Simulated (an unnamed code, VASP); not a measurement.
# One calculation of Ni, two programs

The input INCAR:

```
PREC = Accurate ; ENCUT = 600
EDIFF = 1E-7 ; ISMEAR = 0
SIGMA = 0.1 ; LREAL = False
LASPH = True ; NELM = 150
ALGO = Normal ; ISIF = 3
LWAVE = False ; LCHARG = False
ISPIN = 2 ; MAGMOM = 0.83
LORBIT = 11 ; LMAXMIX = 4
GGA = PS ; IBRION = 2
NSW = 100 ; EDIFFG = -0.005
```

KPOINTS

```
regular mesh
0
Gamma
  20 20 20
```

File POSCAR:

```
Ni
1.0
    0.0000000000      1.7330509473      1.7330509473
    1.7330509473      0.0000000000      1.7330509473
    1.7330509473      1.7330509473      0.0000000000
Ni
1
Direct
    0.0000000000      0.0000000000      0.0000000000
```

Input for the unnamed code:

```yaml
crystal:
  lattice:
    - [0.0, 1.7330509473, 1.7330509473]
    - [1.7330509473, 0.0, 1.7330509473]
    - [1.7330509473, 1.7330509473, 0.0]
  atoms:
    - { symbol: Ni, position: [0.0, 0.0, 0.0], spin: 0.83 }
basis:
  ecutwfc: 420
kpoints:
  mp_grid: { grid: [20, 20, 20] }
hamiltonian:
  xc: pbesol
scf:
  occupations: { method: gaussian, width: 0.1 }
output:
  forces: true
  stress: true
  eigenvalues: true
  populations: true
  write_density: true
  write_potential: true
  elf: true
  volumetric_format: npy
magnetization:
  spin_polarized: true
relax:
  adjacent_minimum: "off"
  f_tol: 0.005
  max_steps: 80
  cell: { stress_tol: 0.05 }
```

Alike in both runs: task relaxation of cell and atoms; functional PBEsol; k mesh 20 × 20 × 20; occupations gaussian, width 0.1 eV; collinear spin.

|  | VASP | unnamed code |
| --- | --- | --- |
| version | VASP 6.6.1 | unnamed code |
| potentials or method | VASP PAW PBE potentials, release 64 (Ni) | scalar-relativistic, plane waves, PAW |
| plane-wave cutoff (eV) | 600 | 420 |
| valence electrons in the cell | 10 | 18 |

The unnamed code gave:

| Item | Value |
| --- | --- |
| gap on the k mesh at the Fermi level, each at its own relaxed structure (eV) | none |
| net moment per atom (μB) | 0.63 |
| size of the moment on the site where the two differ most (μB) | 0.67 |
| relaxed volume (Å³/atom) | 10.38 |
| relaxed length of the cell vector where the two differ most in proportion (Å) | 2.449 |

Problem. Estimate VASP's values.

Solution. gap on the k mesh at the Fermi level, each at its own relaxed structure (eV): none; net moment per atom (μB): 0.62; size of the moment on the site where the two differ most (μB): 0.63; relaxed volume (Å³/atom): 10.38; relaxed length of the cell vector where the two differ most in proportion (Å): 2.448.

VASP's potentials were made for PBE, not for PBEsol. Site moments also hang on the region over which each program counts them. A gap of «none» marks a metal or a gap that the smearing closes. VASP's potentials hold 10 valence electrons a cell and the unnamed code's 18, so a difference there can come from the potentials and not from the codes.

Cost of the runs:

- unnamed code: 9.5 s of wall time on 4 threads of an Arm Neoverse V1, started by `dft run input.yaml --threads 4 --pin off --max-ram 12288MiB --backend cpu --events-out ev --progress --plain --runs-dir out`.

Each run was timed once on a shared host, so it is rough. The unnamed code's time covers its whole relaxation, of 4 steps. The unnamed code was a development build.
